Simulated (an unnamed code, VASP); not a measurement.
**SnO2 in VASP and in the unnamed code**

```
Sn O
1.0
    -2.00550    2.00550    5.12274
     2.00550   -2.00550    5.12274
     2.00550    2.00550   -5.12274
Sn O
2 4
Direct
  0.75000 0.25000 0.50000
  0.00000 0.00000 0.00000
  0.76878 0.76878 0.00000
  0.95292 0.45292 0.50000
  0.20292 0.20292 0.00000
  0.54708 0.04708 0.50000
```

Alike in both runs: task single point; functional PBEsol; k mesh 10 × 10 × 10; occupations gaussian, width 0.05 eV; no spin polarisation.

|  | VASP | unnamed code |
| --- | --- | --- |
| version | VASP 6.6.1 | unnamed code |
| potentials or method | VASP PAW PBE potentials, release 64 (Sn_d, O) | scalar-relativistic, plane waves, PAW |
| plane-wave cutoff (eV) | 520 | 420 |
| valence electrons in the cell | 52 | 52 |

The unnamed code gave:

```
gap on the k mesh at the Fermi level (eV)                     : 0.89
least direct gap on the mesh (eV)                             : 1.49
pressure (GPa)                                                : -1.5
traceless stress, the component that is largest in VASP (GPa) : -3.30
rms of the force components (eV/Å)                            : 0.588
```

Problem. Estimate VASP's values.

Solution. gap on the k mesh at the Fermi level (eV): 0.88; least direct gap on the mesh (eV): 1.48; pressure (GPa): -0.9; traceless stress, the component that is largest in VASP (GPa): -3.24; rms of the force components (eV/Å): 0.592.

VASP's potentials were made for PBE, not for PBEsol, and the unnamed code warns of the same on its side. Atom by atom the forces differ by 0.017 eV/Å (rms over components).

Cost of the runs:

|  | VASP | unnamed code |
| --- | --- | --- |
| wall time | not given | 50 s |
| run on | 1 core | 2 threads |
| processor | AMD EPYC 9R45 (Zen 5) | Arm Neoverse N1 |
| launch command | `mpirun -np 1 vasp_std > vasp.out` | `dft run input.yaml --threads 2 --pin off --max-ram 4096MiB --backend cpu --events-out ev --progress --plain --runs-dir out` |

Each time is that of a single run on a host shared with other jobs, which can slow it. A time includes anything else that the run computed. The unnamed code was a development build.
